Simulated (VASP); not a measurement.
# Au (Cmcm) in VASP: settings compared

Au is run at these levels: PBE0, PBEsol; tasks: single point.

All numbers are computed with VASP 6.6.1; they aren't measurements. Logs are shortened: lines on timing, memory, paths and dates and some standing lists are left out, and cuts for length are marked.

## 1. The cell of the first run

Symmetry: Cmcm, No. 63, orthorhombic system. The conventional cell has a = 2.823 Å, b = 5.112 Å, c = 4.893 Å, α = 90.00°, β = 90.00°, γ = 90.00°. Within 3.7 Å of Au (site symmetry m2m) lie 12 Au at 2.82 to 2.97 Å.

## 2. Single point, PBE0

File POSCAR:

```
Au
1.0
    1.4113099650     -2.5559330250      0.0000000000
    1.4113099650      2.5559330250      0.0000000000
    0.0000000000      0.0000000000      4.8931696100
Au
2
Direct
    0.3346720300      0.6653279700      0.2500000000
    0.6653279700      0.3346720300      0.7500000000
```

File INCAR.step1:

```
PREC = Accurate
ENCUT = 450
EDIFF = 1E-5
ISMEAR = -1
SIGMA = 0.05
LREAL = False
LASPH = True
NELM = 120
ALGO = Normal
ISIF = 2
LWAVE = True
LCHARG = False
NBANDS = 18
GGA = PE
GGA_COMPAT = False
KPAR = 8
```

File INCAR.step2:

```
PREC = Accurate
ENCUT = 450
EDIFF = 1E-6
ISMEAR = -1
SIGMA = 0.05
LREAL = False
LASPH = True
NELM = 120
ALGO = Normal
ISIF = 2
LWAVE = False
LCHARG = False
GGA = PE
LHFCALC = True
AEXX = 0.25
PRECFOCK = Normal
NBANDS = 18
ISTART = 1
GGA_COMPAT = False
KPAR = 8
```

File KPOINTS:

```
regular mesh
0
Gamma
  6 6 4
```

Potentials or basis: VASP PAW PBE potentials, release 64 (Au).

Command:

```bash
> cat potpaw_PBE.64/Au/POTCAR > POTCAR
> cp INCAR.step1 INCAR
> mpirun -np 8 vasp_std > vasp.out
> cp INCAR.step2 INCAR
> mpirun -np 8 vasp_std > vasp.out
```

OUTCAR:

```text
PREC = Accurate
   ENCUT = 450
   EDIFF = 1E-6
   ISMEAR = -1
   LREAL = False
   LASPH = True
   NELM = 120
   ISIF = 2
   GGA = PE
   LHFCALC = True
   AEXX = 0.25
   PRECFOCK = Normal
   ISTART = 1

 ion  position               nearest neighbor table
   1  0.335  0.665  0.250-   2 2.95   2 2.95   2 2.95   2 2.95   2 2.97   2 2.97
   2  0.665  0.335  0.750-   1 2.95   1 2.95   1 2.95   1 2.95   1 2.97   1 2.97

  LATTYP: Found a base centered orthorhombic cell.
 ALAT       =     2.8226199300
 B/A-ratio  =     1.8110359088
 C/A-ratio  =     1.7335559627

  Lattice vectors:

 A1 = (   1.4113099650,  -2.5559330250,   0.0000000000)
 A2 = (   1.4113099650,   2.5559330250,   0.0000000000)
 A3 = (   0.0000000000,   0.0000000000,   4.8931696100)

Analysis of symmetry for initial positions (statically):
=====================================================================
 Subroutine PRICEL returns:
 Original cell was already a primitive cell.

 Routine SETGRP: Setting up the symmetry group for a
 base centered orthorhombic supercell.

 Subroutine GETGRP returns: Found  8 space group operations
 (whereof  4 operations were pure point group operations)
 out of a pool of  8 trial point group operations.

The static configuration has the point symmetry C_2h.
 The point group associated with its full space group is D_2h.

Analysis of symmetry for dynamics (positions and initial velocities):
=====================================================================
 Subroutine PRICEL returns:
 Original cell was already a primitive cell.

 Routine SETGRP: Setting up the symmetry group for a
 base centered orthorhombic supercell.

 Subroutine GETGRP returns: Found  8 space group operations
 (whereof  4 operations were pure point group operations)
 out of a pool of  8 trial point group operations.

The dynamic configuration has the point symmetry C_2h.
 The point group associated with its full space group is D_2h.

 Subroutine INISYM returns: Found  8 space group operations
 (whereof  4 operations are pure point group operations),
 and found     1 'primitive' translations

----------------------------------------------------------------------------------------
[... 93 lines left out ...]
   EDIFF  = 0.1E-05   stopping-criterion for ELM
   LREAL  =      F    real-space projection
   EDIFFG = 0.1E-04   stopping-criterion for IOM
   NSW    =      0    number of steps for IOM
   IBRION =     -1    ionic relax: 0-MD 1-quasi-New 2-CG
   NFREE  =      0    steps in history (QN), initial steepest desc. (CG)
   ISIF   =      2    stress and relaxation
   ISYM   =      3    0-nonsym 1-usesym 2-fastsym
   POTIM  = 0.5000    time-step for ionic-motion
   TEBEG  =    0.0;   TEEND  =   0.0 temperature during run
   PSTRESS=    0.0 pullay stress
   NELECT =      22.0000    total number of electrons
   NUPDOWN=      -1.0000    fix difference up-down
   EMIN   =  10.00;   EMAX   =-10.00  energy-range for DOS
   EFERMI =   0.00;   METHOD = LEGACY
   ISMEAR =    -1;   SIGMA  =   0.05  broadening in eV -4-tet -1-fermi 0-gaus
   EFERMI_NEDOS =   21; number of points for ismear=-14 and -15
   IALGO  =     38    algorithm
   IMIX   =      1    mixing-type and parameters
     AMIX     =   0.40;   BMIX     =  1.00
     AMIX_MAG =   1.60;   BMIX_MAG =  1.00
  volume/ion in A,a.u.               =      17.65       119.11
  Fermi-wavevector in a.u.,A,eV,Ry     =   1.398358  2.642513 26.604898  1.955405
  Thomas-Fermi vector in A             =   2.521524
   LORBIT       =      0    0 simple, 1 ext, 2 COOP (PROOUT), +10 PAW based schemes
   GGA     = PE    functional components
   LHFCALC =     T    Hartree Fock is set to
   PRECFOCK=normal    Normal, Fast or Accurate (Low or Medium for compatibility)
   ENCUT4O =  -1.0   cutoff for four orbital integrals eV
   NKREDX  =     1    reduce k-point grid by
   NKREDY  =     1    reduce k-point grid by
   NKREDZ  =     1    reduce k-point grid by
   AEXX    =    0.2500 exact exchange contribution
   HFSCREEN=    0.0000 screening length (either q_TF or 0.3 A-1)
   HFSCREENC=   0.0000 screening length for correlation (either q_TF or 0.3 A-1)
   ENCUTFOCK=  -1.0 apply spherical cutoff to Coloumb kernel
   IVDW    =     0    specifies the selected vdW correction
   LEPSILON=     F    determine dielectric tensor
   LRPA    =     F    only Hartree local field effects (RPA)
 non-spin polarized calculation
  energy-cutoff  :      450.00
  volume of cell :       35.30
 maximum number of plane-waves:       780
  NGX = 16; NGY = 16; NGZ = 28

 number of electron      21.9999998 magnetization

 Free energy of the ion-electron system (eV)
  ---------------------------------------------------
  ext. energy  EPLUGINS =         0.00000000
  ---------------------------------------------------
  free energy    TOTEN  =        -7.15928076 eV

  energy without entropy =       -7.15757888  energy(sigma->0) =       -7.15842982

 E-fermi :   8.7206     XC(G=0):  -9.7951

 val. band max:        8.6627408130   @ k =   0.5000  -0.0000   0.2500
 cond. band min:       9.1998290460   @ k =   0.3333   0.1667   0.2500
 fundamental gap:      0.5370882330
 Fermi energy:         8.7205937032

 k-point     1 :       0.0000    0.0000    0.0000
  band No.  band energies     occupation
      1      -2.2497      2.00000
      2       0.0170      2.00000
      3       2.3570      2.00000
      4       2.4442      2.00000
      5       2.7925      2.00000
      6       3.0351      2.00000
[... 481 lines left out ...]
      5       2.5655      2.00000
      6       3.4661      2.00000
[... 10 lines left out ...]
     17      23.0004      0.00000
     18      23.8098      0.00000

 [... further k-points ...]

------------------------ aborting loop because EDIFF is reached ----------------------------------------

  FORCE on cell =-STRESS in cart. coord.  units (eV):
  Direction    XX          YY          ZZ          XY          YZ          ZX
  --------------------------------------------------------------------------------------
  -------------------------------------------------------------------------------------
  Total        0.4551006      1.0356481     -1.1434077      0.0000000      0.0000000      0.0000000
  in kB       20.6550292     47.0035488    -51.8942887      0.0000000      0.0000000      0.0000000
  external PRESSURE =       5.2547631 kB  Pullay stress =       0.0000000 kB

 VOLUME and BASIS-vectors are now :
 -----------------------------------------------------------------------------
  energy-cutoff  :      450.00
  volume of cell :       35.30
      direct lattice vectors                 reciprocal lattice vectors
     1.411309965 -2.555933025  0.000000000     0.354280783 -0.195623279  0.000000000
     1.411309965  2.555933025  0.000000000     0.354280783  0.195623279  0.000000000
     0.000000000  0.000000000  4.893169610     0.000000000  0.000000000  0.204366511

 POSITION                                       TOTAL-FORCE (eV/Angst)
 -----------------------------------------------------------------------------------
      1.41131      0.84513      1.22329         0.000000     -0.012366      0.000000
      1.41131     -0.84513      3.66988         0.000000      0.012366      0.000000
 -----------------------------------------------------------------------------------
    total drift:                                0.000000     -0.000000      0.000000

  FREE ENERGIE OF THE ION-ELECTRON SYSTEM (eV)
  ---------------------------------------------------
  free  energy   TOTEN  =        -7.1592807607 eV

  energy  without entropy=       -7.1575788810  energy(sigma->0) =       -7.15842982
```

Wall time 10 min (8 MPI ranks of Intel Xeon Platinum 8259CL at 2.50GHz (Skylake/Cascade Lake), shared host); peak memory 0.16 GiB.

What came out:

```yaml
Free_energy: -7.1593 eV
Pressure: 0.5 GPa
Largest_force: 0.012 eV/Å
Band_gap_on_the_k_mesh: zero (bands 11 and 12 overlap by 9.05 eV)
```

Forces in eV/Å, atoms in the order of the input:
```
Au   0.000 -0.012  0.000
Au   0.000  0.012  0.000
```

Caveat: the k points lie up to 0.42 Å⁻¹ apart, too coarse for converged energies and pressures of a metal; the PAW data sets were made with another functional, which shifts forces and pressure a little; spin-orbit coupling is left out, which moves the levels of the heavy elements.

## 3. Single point, PBEsol, non-collinear spin, zero start, spin-orbit coupling

File INCAR:

```
SYSTEM = Au
ALGO = Normal ; EDIFF = 1E-6
ENCUT = 520 ; GGA = PS
GGA_COMPAT = .FALSE. ; ISIF = 2
ISMEAR = -1 ; LASPH = .TRUE.
LCHARG = .TRUE. ; LMAXMIX = 4
LORBIT = 11 ; LORBMOM = .TRUE.
LREAL = .FALSE. ; LSORBIT = .TRUE.
LVHAR = .TRUE. ; LWAVE = .FALSE.
MAGMOM = 0 0 0 0 0 0 ; NBANDS = 34
NELM = 150 ; PREC = Accurate
SIGMA = 0.05
```

File KPOINTS:

```
k-points
0
G
  11 11 6
  0 0 0
```

POSCAR is that of step 2.

Potentials or basis: VASP PAW PBE potentials, release 64 (Au).

Command:

```bash
> cat potpaw_PBE.64/Au/POTCAR > POTCAR
> mpirun -np 1 vasp_ncl > vasp.out
```

Wall time 4.4 min (1 thread of AMD EPYC 7R43 (Zen 3), shared host); peak memory 0.36 GiB.

It converged, with:

```yaml
Free_energy: -8.3872 eV
Pressure: -6.6 GPa
Largest_force: 0.021 eV/Å
Net_moment: 0.00 μB per cell
Valence_electrons_inside_the_program's_atomic_spheres: Au 9.60
```

Forces on the atoms (eV/Å):
```
Au   0.000 -0.021  0.000
Au   0.000  0.021  0.000
```

Stress tensor (GPa, compression positive):
```
-4.09  0.00  0.00
 0.00 -8.18  0.00
 0.00  0.00 -7.68
```

Moments on the atoms (μB; x, y, z):
```
Au  0.00 0.00 0.00
Au  0.00 0.00 0.00
```

Caveat: the cell stands under tension; the PAW data sets were made with another functional, which shifts forces and pressure a little.

The gap in the log of VASP goes by the Fermi energy; the results here count the filled bands.